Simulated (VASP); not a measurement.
# Ta (Fm-3m) in VASP: a series of runs

Ta is run at these levels: PBE; tasks: density of states, electric field gradients.

Everything below comes from runs of VASP 6.6.1. Logs are shortened: lines on timing, memory, paths and dates and some standing lists are left out, and cuts for length are marked.

### 1 The cell of the first run

Symmetry: Fm-3m, No. 225, cubic system. The conventional cell has a = 4.223 Å, b = 4.223 Å, c = 4.223 Å, α = 90.00°, β = 90.00°, γ = 90.00°. Ta (site symmetry m-3m) has 12 Ta at 2.99 Å within 3.9 Å.

### 2 Density of states, PBE

Contents of POSCAR:

```
Ta
1.0
    0.0000000000      2.1113233634      2.1113233634
    2.1113233634      0.0000000000      2.1113233634
    2.1113233634      2.1113233634      0.0000000000
Ta
1
Direct
    0.0000000000      0.0000000000      0.0000000000
```

Contents of INCAR.step1:

```
PREC = Accurate
ENCUT = 520
EDIFF = 1E-6
ISMEAR = -1
SIGMA = 0.05
LREAL = False
LASPH = True
NELM = 60
ALGO = Normal
ISIF = 2
LWAVE = False
LCHARG = True
LMAXMIX = 4
GGA = PE
NBANDS = 12
```

Contents of KPOINTS.step1:

```
Automatic mesh
0
Gamma
  14 14 14
```

Contents of INCAR.step2:

```
PREC = Accurate
ENCUT = 520
EDIFF = 1E-6
ISMEAR = -5
SIGMA = 0.05
LREAL = False
LASPH = True
NELM = 60
ALGO = Normal
ISIF = 2
LWAVE = False
LCHARG = False
LMAXMIX = 4
GGA = PE
LORBIT = 10
NBANDS = 12
NEDOS = 2001
ICHARG = 11
```

Contents of KPOINTS.step2:

```
Automatic mesh
0
Gamma
  21 21 21
```

Potentials or basis: VASP PAW PBE potentials, release 64 (Ta_pv).

On the command line:

```console
$ cat potpaw_PBE.64/Ta_pv/POTCAR > POTCAR
$ cp INCAR.step1 INCAR
$ cp KPOINTS.step1 KPOINTS
$ mpirun -np 1 vasp_std > vasp.out
$ cp INCAR.step2 INCAR
$ cp KPOINTS.step2 KPOINTS
$ mpirun -np 1 vasp_std > vasp.out
```

OUTCAR:

```text
PREC = Accurate
   ENCUT = 520
   EDIFF = 1E-6
   ISMEAR = -5
   LREAL = False
   LASPH = True
   NELM = 60
   ISIF = 2
   GGA = PE
   LORBIT = 10
   ICHARG = 11

 ion  position               nearest neighbor table
   1  0.000  0.000  0.000-

  LATTYP: Found a face centered cubic cell.
 ALAT       =     4.2226467268

  Lattice vectors:

 A1 = (   0.0000000000,   2.1113233634,   2.1113233634)
 A2 = (   2.1113233634,   0.0000000000,   2.1113233634)
 A3 = (   2.1113233634,   2.1113233634,   0.0000000000)

Analysis of symmetry for initial positions (statically):
=====================================================================
 Subroutine PRICEL returns:
 Original cell was already a primitive cell.

 Routine SETGRP: Setting up the symmetry group for a
 face centered cubic supercell.

 Subroutine GETGRP returns: Found 48 space group operations
 (whereof 48 operations were pure point group operations)
 out of a pool of 48 trial point group operations.

The static configuration has the point symmetry O_h .

Analysis of symmetry for dynamics (positions and initial velocities):
=====================================================================
 Subroutine PRICEL returns:
 Original cell was already a primitive cell.

 Routine SETGRP: Setting up the symmetry group for a
 face centered cubic supercell.

 Subroutine GETGRP returns: Found 48 space group operations
 (whereof 48 operations were pure point group operations)
 out of a pool of 48 trial point group operations.

The dynamic configuration has the point symmetry O_h .

 Subroutine INISYM returns: Found 48 space group operations
 (whereof 48 operations are pure point group operations),
 and found     1 'primitive' translations

----------------------------------------------------------------------------------------

                                     Primitive cell

  volume of cell :      18.8232

  direct lattice vectors                    reciprocal lattice vectors
     0.000000000  2.111323363  2.111323363    -0.236818295  0.236818295  0.236818295
     2.111323363  0.000000000  2.111323363     0.236818295 -0.236818295  0.236818295
     2.111323363  2.111323363  0.000000000     0.236818295  0.236818295 -0.236818295

  length of vectors
     2.985862135  2.985862135  2.985862135     0.410181320  0.410181320  0.410181320

  position of ions in fractional coordinates (direct lattice)
     0.000000000  0.000000000  0.000000000

  ion indices of the primitive-cell ions
   primitive index   ion index
                 1           1

----------------------------------------------------------------------------------------

 KPOINTS: Automatic mesh

Automatic generation of k-mesh.
 Grid dimensions read from file:
 generate k-points for:   21   21   21

 Generating k-lattice:

  Cartesian coordinates                     Fractional coordinates (reciprocal lattice)
    -0.011277062  0.011277062  0.011277062     0.047619048  0.000000000  0.000000000
     0.011277062 -0.011277062  0.011277062     0.000000000  0.047619048  0.000000000
     0.011277062  0.011277062 -0.011277062     0.000000000  0.000000000  0.047619048

  Length of vectors
     0.019532444  0.019532444  0.019532444

  Shift w.r.t. Gamma in fractional coordinates (k-lattice)
     0.000000000  0.000000000  0.000000000

 TETIRR: Found   1276 inequivalent tetrahedra from    55566

 Subroutine IBZKPT returns following result:
 ===========================================

 Found    286 irreducible k-points:

 Following reciprocal coordinates:
            Coordinates               Weight
  0.000000  0.000000  0.000000      1.000000
  0.047619  0.000000  0.000000      8.000000
  0.095238  0.000000  0.000000      8.000000
  0.142857  0.000000  0.000000      8.000000
  0.190476  0.000000  0.000000      8.000000
  0.238095  0.000000  0.000000      8.000000
[... 16 lines left out ...]
 -0.428571  0.047619  0.000000     24.000000
 -0.380952  0.047619  0.000000     24.000000
 [... further k-points ...]
   k-points           NKPTS =    286   k-points in BZ     NKDIM =    286   number of bands    NBANDS=     12
   number of dos      NEDOS =   2001   number of ions     NIONS =      1
   total plane-waves  NPLWV =  13824
   dimension x,y,z NGX =    24 NGY =   24 NGZ =   24
   dimension x,y,z NGXF=    48 NGYF=   48 NGZF=   48
   ions per type =               1
   NGX,Y,Z   is equivalent  to a cutoff of  13.36, 13.36, 13.36 a.u.
   NGXF,Y,Z  is equivalent  to a cutoff of  26.73, 26.73, 26.73 a.u.
 SYSTEM =  unknown system
   PREC   = accura    normal or accurate (medium, high low for compatibility)
   ISTART =      0    job   : 0-new  1-cont  2-samecut
   ICHARG =     11    charge: 1-file 2-atom 10-const
   ISPIN  =      1    spin polarized calculation?
   LNONCOLLINEAR =      F non collinear calculations
   LSORBIT =      F    spin-orbit coupling
   LASPH  =      T    aspherical Exc in radial PAW
   ENCUT  =  520.0 eV  38.22 Ry    6.18 a.u.   5.55  5.55  5.55*2*pi/ulx,y,z
   NELM   =     60;   NELMIN=  2; NELMDL=  0     # of ELM steps
   EDIFF  = 0.1E-05   stopping-criterion for ELM
   LREAL  =      F    real-space projection
   EDIFFG = 0.1E-04   stopping-criterion for IOM
   NSW    =      0    number of steps for IOM
   IBRION =     -1    ionic relax: 0-MD 1-quasi-New 2-CG
   NFREE  =      0    steps in history (QN), initial steepest desc. (CG)
   ISIF   =      2    stress and relaxation
   ISYM   =      2    0-nonsym 1-usesym 2-fastsym
   POTIM  = 0.5000    time-step for ionic-motion
   TEBEG  =    0.0;   TEEND  =   0.0 temperature during run
   PSTRESS=    0.0 pullay stress
   NELECT =      11.0000    total number of electrons
   NUPDOWN=      -1.0000    fix difference up-down
   EMIN   =  10.00;   EMAX   =-10.00  energy-range for DOS
   EFERMI =   0.00;   METHOD = LEGACY
   ISMEAR =    -5;   SIGMA  =   0.05  broadening in eV -4-tet -1-fermi 0-gaus
   EFERMI_NEDOS =   21; number of points for ismear=-14 and -15
   IALGO  =     38    algorithm
   IMIX   =      4    mixing-type and parameters
     AMIX     =   0.40;   BMIX     =  1.00
     AMIX_MAG =   1.60;   BMIX_MAG =  1.00
  volume/ion in A,a.u.               =      18.82       127.03
  Fermi-wavevector in a.u.,A,eV,Ry     =   1.368698  2.586464 25.488260  1.873334
  Thomas-Fermi vector in A             =   2.494639
   LORBIT       =     10    0 simple, 1 ext, 2 COOP (PROOUT), +10 PAW based schemes
   GGA     = PE    functional components
   LHFCALC =     F    Hartree Fock is set to
   AEXX    =    0.0000 exact exchange contribution
   IVDW    =     0    specifies the selected vdW correction
   LEPSILON=     F    determine dielectric tensor
   LRPA    =     F    only Hartree local field effects (RPA)
 non-spin polarized calculation
 Fermi weights with tetrahedron method with Bloechl corrections
  energy-cutoff  :      520.00
  volume of cell :       18.82
 maximum number of plane-waves:       531

 number of electron      11.0000001 magnetization

 Free energy of the ion-electron system (eV)
  ---------------------------------------------------
  ext. energy  EPLUGINS =         0.00000000
  ---------------------------------------------------
  free energy    TOTEN  =       -11.57385160 eV

  energy without entropy =      -11.57385160  energy(sigma->0) =      -11.57385160

 E-fermi :   5.4955     XC(G=0): -12.3974

 val. band max:        5.5193992581   @ k =  -0.4286   0.1905   0.0000
 cond. band min:       5.4943367281   @ k =  -0.1429   0.2381   0.0952
 fundamental gap:     -0.0250625299
 Fermi energy:         5.4955335557

 k-point     1 :       0.0000    0.0000    0.0000
  band No.  band energies     occupation
      1     -28.1325      2.00000
      2     -28.1325      2.00000
      3     -28.1325      2.00000
      4      -2.6137      2.00000
      5       5.9520      0.00000
      6       5.9520      0.00000
      7       5.9520      0.00000
      8       8.9395      0.00000
      9       8.9395      0.00000
     10      17.9587      0.00000
     11      19.6312      0.00000
     12      22.8043      0.00000

 k-point     2 :       0.0476    0.0000    0.0000
  band No.  band energies     occupation
      1     -28.1565      2.00000
      2     -28.1355      2.00000
      3     -28.1355      2.00000
      4      -2.5225      2.00000
      5       5.8713      0.00000
      6       5.9961      0.00000
      7       5.9961      0.00000
      8       8.8954      0.00000
      9       8.8954      0.00000
     10      18.1524      0.00000
     11      19.6311      0.00000
     12      22.2928      0.00000

 k-point     3 :       0.0952    0.0000    0.0000
  band No.  band energies     occupation
      1     -28.2259      2.00000
      2     -28.1443      2.00000
      3     -28.1443      2.00000
      4      -2.2552      2.00000
      5       5.6534     -0.04597
      6       6.1159      0.00000
      7       6.1159      0.00000
      8       8.7866      0.00000
      9       8.7866      0.00000
     10      18.6891      0.00000
     11      19.6305      0.00000
     12      21.3173      0.00000
[... 286 lines left out ...]
 k-point    23 :      -0.4286    0.0476    0.0000
  band No.  band energies     occupation
      1     -29.1028      2.00000
      2     -28.2837      2.00000
      3     -28.2624      2.00000
      4       0.9447      2.00000
      5       5.5588      0.95777
      6       5.8310      0.00000
      7       5.9702      0.00000
      8      10.8697      0.00000
      9      11.3562      0.00000
     10      15.6588      0.00000
     11      18.0288      0.00000
     12      19.6369      0.00000

 k-point    24 :      -0.3810    0.0476    0.0000
  band No.  band energies     occupation
      1     -29.0365      2.00000
      2     -28.2776      2.00000
      3     -28.2493      2.00000
      4       0.8285      2.00000
      5       5.3788      1.94535
      6       5.8281      0.00000
      7       5.9293      0.00000
      8      10.3336      0.00000
      9      11.0199      0.00000
     10      16.1625      0.00000
     11      18.7869      0.00000
     12      19.6402      0.00000

 [... further k-points ...]
[... 5 lines left out ...]
  --------------------------------------------------------------------------------------
  -------------------------------------------------------------------------------------
  Total       -0.0000567     -0.0000567     -0.0000567     -0.0000000     -0.0000000      0.0000000
  in kB       -0.0048243     -0.0048243     -0.0048243     -0.0000000     -0.0000000      0.0000000
  external PRESSURE =      -0.0048243 kB  Pullay stress =       0.0000000 kB

 VOLUME and BASIS-vectors are now :
 -----------------------------------------------------------------------------
  energy-cutoff  :      520.00
  volume of cell :       18.82
      direct lattice vectors                 reciprocal lattice vectors
     0.000000000  2.111323363  2.111323363    -0.236818295  0.236818295  0.236818295
     2.111323363  0.000000000  2.111323363     0.236818295 -0.236818295  0.236818295
     2.111323363  2.111323363  0.000000000     0.236818295  0.236818295 -0.236818295

 POSITION                                       TOTAL-FORCE (eV/Angst)
 -----------------------------------------------------------------------------------
      0.00000      0.00000      0.00000        -0.000000     -0.000000      0.000000
 -----------------------------------------------------------------------------------
    total drift:                                0.000000      0.000000     -0.000000

  FREE ENERGIE OF THE ION-ELECTRON SYSTEM (eV)
  ---------------------------------------------------
  free  energy   TOTEN  =       -11.5738515999 eV

  energy  without entropy=      -11.5738515999  energy(sigma->0) =      -11.57385160

 total charge

# of ion       s       p       d       tot
------------------------------------------
    1        0.374   6.178   2.279   8.831
```

Run time: 55 s. Hardware: 1 thread of AMD EPYC 7R43 (Zen 3), shared host; peak memory 0.15 GiB.

What came out:

| Quantity | Value |
| --- | --- |
| Valence electrons inside the program's atomic spheres | Ta 8.83 |

Levels at points of the mesh, in eV from the Fermi level:
| k point | band 3 | band 4 | band 5 | band 6 | band 7 | band 8 |
| --- | --- | --- | --- | --- | --- | --- |
| (0.00, 0.00, 0.00) | -33.63 | -8.11 | 0.46 | 0.46 | 0.46 | 3.44 |

Caveat: spin-orbit coupling is left out, which moves the levels of the heavy elements; tetrahedron occupations give inexact forces and stress in metals.

(Continued in part 2 of 2.)
